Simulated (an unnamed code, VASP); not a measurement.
## Two plane-wave programs on MgO2

File INCAR:

```
SYSTEM = MgO2
  PREC = Accurate
  ENCUT = 520
  EDIFF = 1E-7
  ISMEAR = 0
  SIGMA = 0.05
  LREAL = .FALSE.
  LASPH = .TRUE.
  NELM = 100
  ALGO = Normal
  ISIF = 2
  LWAVE = .FALSE.
  LCHARG = .FALSE.
  GGA = PS
  NBANDS = 14
```

KPOINTS

```
regular mesh
0
G
  12 12 12
  0 0 0
```

File POSCAR:

```
MgO2
1.0
    1.6288324313      0.9404068427      3.4939788749
   -1.6288324313      0.9404068427      3.4939788749
    0.0000000000     -1.8808136853      3.4939788749
Mg O
1 2
Direct
    0.0000000000      0.0000000000      0.0000000000
    0.4287860000      0.4287860000      0.4287860000
    0.5712140000      0.5712140000      0.5712140000
```

Input for the unnamed code:

```yaml
crystal:
  lattice:
    - [1.6288324313, 0.9404068427, 3.4939788749]
    - [-1.6288324313, 0.9404068427, 3.4939788749]
    - [0.0, -1.8808136853, 3.4939788749]
  atoms:
    - { symbol: Mg, position: [0.0, 0.0, 0.0] }
    - { symbol: O, position: [0.428786, 0.428786, 0.428786] }
    - { symbol: O, position: [0.571214, 0.571214, 0.571214] }
basis:
  ecutwfc: 420
kpoints:
  mp_grid: { grid: [12, 12, 12] }
hamiltonian:
  xc: pbesol
scf:
  occupations: { method: gaussian, width: 0.05 }
output:
  forces: true
  stress: true
  eigenvalues: true
```

Change from the starting cell: strain +0.015 along x and y, +0.000 along z, atoms carried along.

Alike in both runs: task single point; functional PBEsol; k mesh 12 × 12 × 12; occupations gaussian, width 0.05 eV; no spin polarisation.

```csv
,VASP,unnamed code
version,VASP 6.6.1,unnamed code
potentials or method,"VASP PAW PBE potentials, release 64 (Mg, O)","scalar-relativistic, plane waves, PAW"
plane-wave cutoff (eV),520,420
valence electrons in the cell,14,22
```

The unnamed code gave:

```
gap on the k mesh at the Fermi level (eV)                     : 2.26
least direct gap on the mesh (eV)                             : 2.26
pressure (GPa)                                                : -7.4
traceless stress, the component that is largest in VASP (GPa) : 0.11
rms of the force components (eV/Å)                            : 0.064
```

**Question.** Which values does VASP return?

**Answer.** gap on the k mesh at the Fermi level (eV): 2.24; least direct gap on the mesh (eV): 2.24; pressure (GPa): -7.6; traceless stress, the component that is largest in VASP (GPa): 1.15; rms of the force components (eV/Å): 0.023.

VASP's potentials were made for PBE, not for PBEsol. Atom by atom the forces differ by 0.087 eV/Å (rms over components). VASP's potentials hold 14 valence electrons a cell and the unnamed code's 22, so a difference there can come from the potentials and not from the codes.

How long it took:

|  | unnamed code | VASP |
| --- | --- | --- |
| wall time | 3.6 s | not given |
| run on | 1 thread | 1 core |
| processor | Arm Neoverse V2 | Intel Xeon Platinum 8488C (Sapphire Rapids) |
| launch command | `dft run input.yaml --threads 1 --pin off --max-ram 2560MiB --backend cpu --events-out ev --progress --plain --runs-dir out` | `mpirun -np 1 vasp_std > vasp.out` |

Each time is that of a single run on a host shared with other jobs, which can slow it. A run may also have computed things that aren't shown. The unnamed code was a development build. These times show the scale of the cost.
